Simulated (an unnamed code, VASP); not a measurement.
**MgSn2O3 in VASP and in the unnamed code**

```
CELL_PARAMETERS angstrom
3.51591 0.00000 0.00000
0.00000 3.51591 0.00000
0.00000 0.00000 9.02344
ATOMIC_POSITIONS crystal
Mg 0.00000 0.00000 0.50000
Sn 0.00000 0.50000 0.14151
Sn 0.50000 0.00000 0.85849
O 0.50000 0.50000 0.00000
O 0.00000 0.00000 0.00000
O 0.50000 0.50000 0.50000
```

Change from the starting cell: species swapped into the Li3MnAs2 type (P-4m2, No. 115).

Alike in both runs: functional PBE; k mesh 4 × 4 × 4; occupations gaussian, width 0.1 eV; no spin polarisation.

The unnamed code relaxed the structure, and its values are those at the end. VASP's run is a single point on that final structure, the one shown.

|  | VASP | unnamed code |
| --- | --- | --- |
| version | VASP 6.6.1 | unnamed code |
| potentials or method | VASP PAW PBE potentials, release 64 (Mg, Sn_d, O) | scalar-relativistic, plane waves, PAW |
| plane-wave cutoff (eV) | 520 | 420 |
| valence electrons in the cell | 48 | 56 |

The unnamed code gave:

* gap on the k mesh at the Fermi level (eV): 0.86
* least direct gap on the mesh (eV): 0.86
* pressure (GPa): 0.0
* rms of the force components (eV/Å): 0.000

Problem. Estimate VASP's values.

Solution. gap on the k mesh at the Fermi level (eV): 0.84; least direct gap on the mesh (eV): 0.84; pressure (GPa): 0.1; rms of the force components (eV/Å): 0.033.

With one functional, cell and mesh, what is left measures potentials, basis and numerics. VASP's potentials hold 48 valence electrons a cell and the unnamed code's 56, so a difference there can come from the potentials and not from the codes.

The k mesh is coarse, so the values compare programs but aren't converged.

Cost of the runs:

- unnamed code: 156 s of wall time on 1 thread of an Arm Neoverse V1, started by `dft run input.yaml --threads 1 --pin off --max-ram 2560MiB --backend cpu --events-out ev --progress --plain --runs-dir out`.

Each time is that of a single run on a shared host, so it is rough. The unnamed code's time covers its whole relaxation, of 21 steps. The unnamed code was a development build.
